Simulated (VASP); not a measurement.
CuO:

```
CELL_PARAMETERS angstrom
2.87950 0.00000 0.00000
0.03907 2.87928 0.00000
0.01750 0.01724 5.17634
ATOMIC_POSITIONS crystal
Cu 0.00000 0.50000 0.00000
Cu 0.50000 0.00000 0.50000
O 0.99842 0.00167 0.74989
O 0.00158 0.99833 0.25011
```

Base run:

- Program: VASP 6.6.1
- Functional: r2SCAN
- Potentials or basis: VASP PAW PBE potentials, release 64 (Cu, O)
- Cutoff: 520 eV
- k mesh: 9 × 9 × 5
- Occupations: fermi-dirac, width 0.05 eV
- Spin: no spin polarisation

Its results: band gap on the k mesh zero (bands 17 and 18 overlap by 0.94 eV); pressure 0.2 GPa; largest force 0.011 eV/Å.

Task: The run is repeated on the same cell with these changes: functional from r2SCAN to PBE; k mesh from 9 × 9 × 5 to 7 × 7 × 4. What comes out?

Result: Band gap on the k mesh zero (bands 17 and 18 overlap by 1.12 eV); pressure 6.6 GPa; largest force 0.013 eV/Å.

Several settings changed at once.

Caveats: semilocal functionals often make such compounds metallic where correlation or magnetic order opens a gap, which also shifts bond lengths; the PAW data sets were made with another functional, which shifts forces and pressure a little (at least some runs); the cell stands under pressure (at least some runs).

Wall-clock times with 4 atoms in the input: PBE single point, 40 s; r2SCAN single point, 4.4 min. They ran on one MPI rank of Intel Xeon 6975P-C (Granite Rapids). Launch command: `mpirun -np 1 vasp_std > vasp.out`. Each time covers all that its run computed. The hosts were shared with other jobs, which can slow a run.
